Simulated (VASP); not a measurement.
# Ba2Hf2O (P-3m1) in VASP: notebook

Runs on Ba2Hf2O. Level: PBE. Tasks: single point, relaxation of cell and atoms.

Program: VASP 6.6.1. These are calculated values, not measurements. Logs are shortened: lines on timing, memory, paths and dates and some standing lists are left out, and cuts for length are marked.

## Step 1: The cell of the first run

It takes space group P-3m1 (No. 164, trigonal). The conventional cell has a = 3.516 Å, b = 3.516 Å, c = 12.460 Å, α = 90.00°, β = 90.00°, γ = 120.00°. Within 4.6 Å of Ba (site symmetry 3m) lie 7 Ba at 3.52 to 3.94 Å and 3 Hf at 3.73 Å and 1 O at 4.26 Å. Within 3.1 Å of Hf (site symmetry 3m) lie 3 O at 2.32 Å and 3 Hf at 3.04 Å. Within 3.1 Å of O (site symmetry -3m) lie 6 Hf at 2.32 Å.

The cell was generated, and may not be a known phase.

## Step 2: Single point, PBE

File INCAR:

```
SYSTEM = Ba2Hf2O
PREC = Accurate
ENCUT = 520
EDIFF = 1E-7
ISMEAR = 0
SIGMA = 0.1
LREAL = .False.
LASPH = .True.
NELM = 60
ALGO = Normal
ISIF = 2
LWAVE = .False.
LCHARG = .True.
GGA = PE
LELF = .True.
LVHAR = .True.
NBANDS = 31
```

File KPOINTS:

```
regular mesh
0
Gamma
  6 6 2
  0 0 0
```

File POSCAR:

```
Ba2Hf2O
1.0
    3.5158439839      0.0000000000      0.0000000000
   -1.7579219919      3.0448102058      0.0000000000
    0.0000000000      0.0000000000     12.4600306712
Ba Hf O
2 2 1
Direct
    0.0000000000      0.0000000000      0.1581573660
    0.0000000000      0.0000000000      0.8418426340
    0.3333333333      0.6666666667      0.5905915673
    0.6666666667      0.3333333333      0.4094084327
    0.0000000000      0.0000000000      0.5000000000
```

Potentials or basis: VASP PAW PBE potentials, release 64 (Ba_sv, Hf_pv, O).

Started as:

```bash
$ cat potpaw_PBE.64/Ba_sv/POTCAR potpaw_PBE.64/Hf_pv/POTCAR potpaw_PBE.64/O/POTCAR > POTCAR
$ mpirun -np 1 vasp_std > vasp.out
```

OUTCAR:

```text
SYSTEM = Ba2Hf2O
   PREC = Accurate
   ENCUT = 520
   EDIFF = 1E-7
   ISMEAR = 0
   LREAL = .False.
   LASPH = .True.
   NELM = 60
   ISIF = 2
   GGA = PE

 ion  position               nearest neighbor table
   1  0.000  0.000  0.158-   4 3.73   4 3.73   4 3.73   2 3.94
   2  0.000  0.000  0.842-   3 3.73   3 3.73   3 3.73   1 3.94
   3  0.333  0.667  0.591-   5 2.32   5 2.32   5 2.32   4 3.04   4 3.04   4 3.04   2 3.73   2 3.73
                             2 3.73
   4  0.667  0.333  0.409-   5 2.32   5 2.32   5 2.32   3 3.04   3 3.04   3 3.04   1 3.73   1 3.73
                             1 3.73
   5  0.000  0.000  0.500-   3 2.32   4 2.32   3 2.32   4 2.32   4 2.32   3 2.32

  LATTYP: Found a hexagonal cell.
 ALAT       =     3.5158439839
 C/A-ratio  =     3.5439657528

  Lattice vectors:

 A1 = (   3.5158439839,   0.0000000000,   0.0000000000)
 A2 = (  -1.7579219919,   3.0448102058,   0.0000000000)
 A3 = (   0.0000000000,   0.0000000000,  12.4600306712)

Analysis of symmetry for initial positions (statically):
=====================================================================
 Subroutine PRICEL returns:
 Original cell was already a primitive cell.

 Routine SETGRP: Setting up the symmetry group for a
 hexagonal supercell.

 Subroutine GETGRP returns: Found 12 space group operations
 (whereof 12 operations were pure point group operations)
 out of a pool of 24 trial point group operations.

The static configuration has the point symmetry D_3d.

Analysis of symmetry for dynamics (positions and initial velocities):
=====================================================================
 Subroutine PRICEL returns:
 Original cell was already a primitive cell.

 Routine SETGRP: Setting up the symmetry group for a
 hexagonal supercell.

 Subroutine GETGRP returns: Found 12 space group operations
 (whereof 12 operations were pure point group operations)
 out of a pool of 24 trial point group operations.

The dynamic configuration has the point symmetry D_3d.

 Subroutine INISYM returns: Found 12 space group operations
 (whereof 12 operations are pure point group operations),
 and found     1 'primitive' translations

----------------------------------------------------------------------------------------

                                     Primitive cell

  volume of cell :     133.3856

[... 82 lines left out ...]
   NELM   =     60;   NELMIN=  2; NELMDL= -5     # of ELM steps
   EDIFF  = 0.1E-06   stopping-criterion for ELM
   LREAL  =      F    real-space projection
   EDIFFG = 0.1E-05   stopping-criterion for IOM
   NSW    =      0    number of steps for IOM
   IBRION =     -1    ionic relax: 0-MD 1-quasi-New 2-CG
   NFREE  =      0    steps in history (QN), initial steepest desc. (CG)
   ISIF   =      2    stress and relaxation
   ISYM   =      2    0-nonsym 1-usesym 2-fastsym
   POTIM  = 0.5000    time-step for ionic-motion
   TEBEG  =    0.0;   TEEND  =   0.0 temperature during run
   PSTRESS=    0.0 pullay stress
   NELECT =      46.0000    total number of electrons
   NUPDOWN=      -1.0000    fix difference up-down
   EMIN   =  10.00;   EMAX   =-10.00  energy-range for DOS
   EFERMI =   0.00;   METHOD = LEGACY
   ISMEAR =     0;   SIGMA  =   0.10  broadening in eV -4-tet -1-fermi 0-gaus
   EFERMI_NEDOS =   21; number of points for ismear=-14 and -15
   IALGO  =     38    algorithm
   IMIX   =      4    mixing-type and parameters
     AMIX     =   0.40;   BMIX     =  1.00
     AMIX_MAG =   1.60;   BMIX_MAG =  1.00
  volume/ion in A,a.u.               =      26.68       180.03
  Fermi-wavevector in a.u.,A,eV,Ry     =   1.148042  2.169485 17.932486  1.318001
  Thomas-Fermi vector in A             =   2.284719
   LORBIT       =      0    0 simple, 1 ext, 2 COOP (PROOUT), +10 PAW based schemes
   GGA     = PE    functional components
   LHFCALC =     F    Hartree Fock is set to
   AEXX    =    0.0000 exact exchange contribution
   IVDW    =     0    specifies the selected vdW correction
   LEPSILON=     F    determine dielectric tensor
   LRPA    =     F    only Hartree local field effects (RPA)
 non-spin polarized calculation
 Gauss-broadening in eV      SIGMA  =   0.10
  energy-cutoff  :      520.00
  volume of cell :      133.39
 maximum number of plane-waves:      3635
 NGX is ok and might be reduce to    28

 number of electron      46.0000006 magnetization

 Free energy of the ion-electron system (eV)
  ---------------------------------------------------
  ext. energy  EPLUGINS =         0.00000000
  ---------------------------------------------------
  free energy    TOTEN  =       -30.91834100 eV

  energy without entropy =      -30.88238948  energy(sigma->0) =      -30.90036524

 E-fermi :   4.2014     XC(G=0):  -9.8816

 val. band max:        4.1998759860   @ k =   0.1667   0.1667   0.0000
 cond. band min:       4.2158448360   @ k =   0.3333   0.1667   0.0000
 fundamental gap:      0.0159688500
 Fermi energy:         4.2013905688

 k-point     1 :       0.0000    0.0000    0.0000
  band No.  band energies     occupation
      1     -27.6621      2.00000
      2     -27.3032      2.00000
      3     -27.3032      2.00000
      4     -27.1815      2.00000
      5     -27.1815      2.00000
      6     -27.1064      2.00000
[... 465 lines left out ...]
     30       7.1205      0.00000
     31       7.5164      0.00000

------------------------ aborting loop because EDIFF is reached ----------------------------------------

  FORCE on cell =-STRESS in cart. coord.  units (eV):
  Direction    XX          YY          ZZ          XY          YZ          ZX
  --------------------------------------------------------------------------------------
  -------------------------------------------------------------------------------------
  Total        0.0544003      0.0544003     -0.0815519      0.0000000      0.0000000      0.0000000
  in kB        0.6534357      0.6534357     -0.9795703      0.0000000      0.0000000      0.0000000
  external PRESSURE =       0.1091003 kB  Pullay stress =       0.0000000 kB

 VOLUME and BASIS-vectors are now :
 -----------------------------------------------------------------------------
  energy-cutoff  :      520.00
  volume of cell :      133.39
      direct lattice vectors                 reciprocal lattice vectors
     3.515843984  0.000000000  0.000000000     0.284426728  0.164213848  0.000000000
    -1.757921992  3.044810206  0.000000000     0.000000000  0.328427696  0.000000000
     0.000000000  0.000000000 12.460030671     0.000000000  0.000000000  0.080256624

 POSITION                                       TOTAL-FORCE (eV/Angst)
 -----------------------------------------------------------------------------------
      0.00000      0.00000      1.97065        -0.000000     -0.000000     -0.003548
      0.00000      0.00000     10.48939        -0.000000      0.000000      0.003548
     -0.00000      2.02987      7.35879         0.000000      0.000000     -0.185580
      1.75792      1.01494      5.10124         0.000000      0.000000      0.185580
      0.00000      0.00000      6.23002        -0.000000      0.000000      0.000000
 -----------------------------------------------------------------------------------
    total drift:                               -0.000000      0.000000     -0.000000

  FREE ENERGIE OF THE ION-ELECTRON SYSTEM (eV)
  ---------------------------------------------------
  free  energy   TOTEN  =       -30.9183409985 eV

  energy  without entropy=      -30.8823894801  energy(sigma->0) =      -30.90036524
```

It took 1.7 min on 1 thread of Intel Xeon 6975P-C (Granite Rapids), shared host; peak memory 0.28 GiB.

What came out:

- Free energy: -30.9183 eV
- Pressure: 0.0 GPa
- Largest force: 0.186 eV/Å
- Band gap on the k mesh: zero (bands 23 and 24 overlap by 0.28 eV)

Forces in eV/Å, atoms in the order of the input:
```
Ba   0.000  0.000 -0.004
Ba   0.000  0.000  0.004
Hf   0.000  0.000 -0.186
Hf   0.000  0.000  0.186
O    0.000  0.000  0.000
```

Levels at points of the mesh, in eV from the Fermi level:
| k point | band 19 | band 20 | band 21 | band 22 | band 23 | band 24 | band 25 | band 26 | band 27 | band 28 |
| --- | --- | --- | --- | --- | --- | --- | --- | --- | --- | --- |
| (0.00, 0.00, 0.00) | -3.88 | -1.81 | -1.49 | -0.33 | -0.12 | -0.12 | 0.25 | 0.60 | 1.33 | 2.06 |
| (0.50, 0.00, 0.00) | -2.21 | -1.61 | -1.36 | -1.11 | -1.02 | 0.16 | 0.25 | 0.39 | 1.57 | 2.29 |
| (0.00, 0.00, 0.50) | -3.70 | -2.51 | -0.81 | -0.52 | -0.12 | -0.12 | 0.40 | 0.67 | 1.37 | 2.09 |
| (0.50, 0.00, 0.50) | -2.20 | -1.65 | -1.31 | -1.11 | -1.03 | 0.05 | 0.07 | 1.30 | 1.36 | 1.59 |

Caveat: spin-orbit coupling is left out, which moves the levels of the heavy elements.

[end of part 1 of 2]

The gap in the log of VASP goes by the Fermi energy; the results here count the filled bands.